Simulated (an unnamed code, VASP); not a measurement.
**Two plane-wave programs on Nb2Te**

```
Nb Te
1.0
     1.72973   -2.84283    0.21927
    -5.16345   -2.84131   -0.65659
    -0.92623    0.00868   -6.42411
Nb Te
4 2
Direct
  0.08455 0.58552 0.33031
  0.58450 0.08559 0.33027
  0.91999 0.74904 0.66971
  0.41991 0.24905 0.66972
  0.49557 0.49874 0.99996
  0.99547 0.99873 0.00003
```

Change from the starting cell: cell x2, atoms moved at random (sigma 0.05 Å) and cell strained at random (1.5 %), then relaxed without symmetry.

Alike in both runs: functional PBE; k mesh 6 × 4 × 4; occupations gaussian, width 0.2 eV; no spin polarisation.

The unnamed code relaxed the structure, and its values are those at the end. VASP's run is a single point on that final structure, the one shown.

|  | VASP | unnamed code |
| --- | --- | --- |
| version | VASP 6.6.1 | unnamed code |
| potentials or method | VASP PAW PBE potentials, release 64 (Nb_sv, Te), cutoff 520 eV | scalar-relativistic, plane waves, PAW |
| valence electrons in the cell | 64 | 84 |

VASP gave:

| Quantity | Value |
| --- | --- |
| gap on the k mesh at the Fermi level (eV) | none |
| pressure (GPa) | -0.2 |
| rms of the force components (eV/Å) | 0.008 |

Which values does the unnamed code return?

gap on the k mesh at the Fermi level (eV): none; pressure (GPa): 0.0; rms of the force components (eV/Å): 0.009.

A gap of «none» marks a metal or a gap that the smearing closes. VASP's potentials hold 64 valence electrons a cell and the unnamed code's 84, so a difference there can come from the potentials and not from the codes.

Neither program's run includes spin-orbit coupling.

How long it took:

|  | unnamed code | VASP |
| --- | --- | --- |
| wall time | 266 s | not given |
| run on | 1 thread | 1 core |
| processor | Intel Xeon at 2.7 GHz | Intel Xeon Platinum 8259CL (Skylake/Cascade Lake) |
| launch command | `dft run input.yaml --threads 1 --pin off --max-ram 2560MiB --backend cpu --events-out ev --progress --plain --runs-dir out` | `mpirun -np 1 vasp_std > vasp.out` |

Each time is that of a single run on a shared host, so it is rough. The unnamed code's time covers its whole relaxation, of 8 steps. The unnamed code was a development build.
